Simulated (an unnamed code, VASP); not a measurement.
## Al: VASP beside the unnamed code

```
Al
1.0
    -1.59520    1.59520    1.59520
     1.59520   -1.59520    1.59520
     1.59520    1.59520   -1.59520
Al
1
Cartesian
  0.0000 0.0000 0.0000
```

Alike in both runs: functional LDA; k mesh 14 × 14 × 14; occupations fermi-dirac, width 0.1 eV; no spin polarisation.

The unnamed code relaxed the structure, and its values are those at the end. VASP's run is a single point on that final structure, the one shown.

|  | VASP | unnamed code |
| --- | --- | --- |
| version | VASP 6.6.1 | unnamed code |
| potentials or method | VASP PAW LDA potentials, release 64 (Al), cutoff 520 eV | plane waves (420 eV) with PAW, scalar-relativistic |
| valence electrons in the cell | 3 | 3 |

```csv
,VASP,unnamed code,unnamed code less VASP
pressure (GPa),0.1,0.0,-0.07
```

LDA's correlation is that of Perdew and Zunger in VASP and of Perdew and Wang (1992) in the unnamed code.

Time and hardware:

|  | VASP | unnamed code |
| --- | --- | --- |
| wall time | not given | 0.9 s |
| run on | 1 core | 2 threads |
| processor | Intel Xeon 6975P-C | Arm Neoverse V2 |
| launch command | `mpirun -np 1 vasp_std > vasp.out` | not recorded |

Each run was timed once on a shared host, so it is rough. The unnamed code's time covers its whole relaxation, of 3 steps. The unnamed code was a development build.
